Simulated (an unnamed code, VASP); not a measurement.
**CdS: VASP beside the unnamed code**

INCAR

```
SYSTEM = CdS
ALGO     = Normal         ! electronic algorithm
EDIFF    = 1E-6           ! SCF threshold, eV
EDIFFG   = -0.01          ! ionic threshold
ENCUT    = 600            ! plane-wave cutoff, eV
IBRION   = 2              ! ionic algorithm
ISIF     = 3              ! what is computed and relaxed
ISMEAR   = -1             ! smearing method
LASPH    = .TRUE.         ! aspherical terms in the spheres
LCHARG   = .FALSE.        ! write CHGCAR
LREAL    = .FALSE.        ! projectors in reciprocal space
LWAVE    = .FALSE.        ! write WAVECAR
NELM     = 80             ! most SCF steps
NSW      = 80             ! ionic steps
PREC     = Accurate       ! precision mode
SIGMA    = 0.02           ! smearing width, eV
```

KPOINTS

```
k-points
0
G
  6 6 4
  0 0 0
```

File POSCAR:

```
CdS
1.0
    4.1500000000      0.0000000000      0.0000000000
   -2.0750000000      3.5940054300      0.0000000000
    0.0000000000      0.0000000000      6.7370000000
Cd S
2 2
Direct
    0.3333333300      0.6666666700      0.0000000000
    0.6666666700      0.3333333300      0.5000000000
    0.3333333300      0.6666666700      0.3750000000
    0.6666666700      0.3333333300      0.8750000000
```

Input for the unnamed code:

```yaml
crystal:
  lattice:
    - [4.15, 0.0, 0.0]
    - [-2.075, 3.59400543, 0.0]
    - [0.0, 0.0, 6.737]
  atoms:
    - { symbol: Cd, position: [0.33333333, 0.66666667, 0.0] }
    - { symbol: Cd, position: [0.66666667, 0.33333333, 0.5] }
    - { symbol: S, position: [0.33333333, 0.66666667, 0.375] }
    - { symbol: S, position: [0.66666667, 0.33333333, 0.875] }
  symmetry: { tolerance: 0.0003 }
hamiltonian:
  xc: lda
  pseudopotentials: { kind: paw, paw: { folder: soft_1 } }
basis:
  ecutwfc: 420
magnetization:
  spin_polarized: false
scf:
  occupations: { method: fermi_dirac, width: 0.02 }
kpoints:
  mp_grid: { grid: [6, 6, 4], shift: [0, 0, 0] }
output:
  forces: true
  stress: true
  eigenvalues: true
relax:
  max_steps: 60
  cell: {}
```

Alike in both runs: task relaxation of cell and atoms; functional LDA; k mesh 6 × 6 × 4; occupations fermi-dirac, width 0.02 eV; no spin polarisation.

|  | VASP | unnamed code |
| --- | --- | --- |
| version | VASP 6.6.1 | unnamed code |
| potentials or method | VASP PAW LDA potentials, release 64 (Cd, S), cutoff 600 eV | PAW plane waves |
| valence electrons in the cell | 36 | 52 |

|  | VASP | unnamed code | unnamed code less VASP |
| --- | --- | --- | --- |
| gap on the k mesh at the Fermi level, each at its own relaxed structure (eV) | 1.04 | 1.02 | -0.012 |
| relaxed volume (Å³/atom) | 24.04 | 23.86 | -0.174 |
| relaxed cell length with the largest relative difference (Å) | 6.657 | 6.639 | -0.0182 |

LDA's correlation is that of Perdew and Zunger in VASP and of Perdew and Wang (1992) in the unnamed code. VASP's potentials hold 36 valence electrons a cell and the unnamed code's 52, so a difference there can come from the potentials and not from the codes.

Run times:

- unnamed code: 8.8 s of wall time on 2 threads of an Intel Xeon Platinum 8375C (Ice Lake), started by `dft run input.yaml --threads 2 --pin off --max-ram 5632MiB --backend cpu --events-out ev --progress --plain --runs-dir out`.

Each time is that of a single run on a shared host, so it is rough. The unnamed code's time covers its whole relaxation, of 4 steps. The unnamed code was a development build.
